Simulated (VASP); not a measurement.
A run of VASP 6.6.1:

The input INCAR:

```
PREC = Accurate ; ENCUT = 520
EDIFF = 1E-6 ; ISMEAR = 0
SIGMA = 0.05 ; LREAL = False
LASPH = True ; NELM = 80
ALGO = Normal ; ISIF = 2
LWAVE = False ; LCHARG = False
GGA = PS ; NBANDS = 16
```

The input KPOINTS:

```
Automatic mesh
0
Gamma
  6 6 6
```

POSCAR

```
AcTe
1.0
    0.0000000000      3.5721739512      3.5721739512
    3.5721739512      0.0000000000      3.5721739512
    3.5721739512      3.5721739512      0.0000000000
Ac Te
1 1
Direct
    0.5000000000      0.5000000000      0.5000000000
    0.0000000000      0.0000000000      0.0000000000
```

Potentials or basis: VASP PAW PBE potentials, release 64 (Ac, Te).

Command:

```console
$ cat potpaw_PBE.64/Ac/POTCAR potpaw_PBE.64/Te/POTCAR > POTCAR
$ mpirun -np 1 vasp_std > vasp.out
```

Hardware: 1 thread of Intel(R) Xeon(R) 6975P-C (Granite Rapids), with other jobs on the host.

**Question.** How long does it take, and how much memory?

**Answer.** Run time: 18 s on 1 thread of Intel(R) Xeon(R) 6975P-C (Granite Rapids) (shared host), peak memory 0.25 GiB. Counts: scf iterations 12, k points 16.
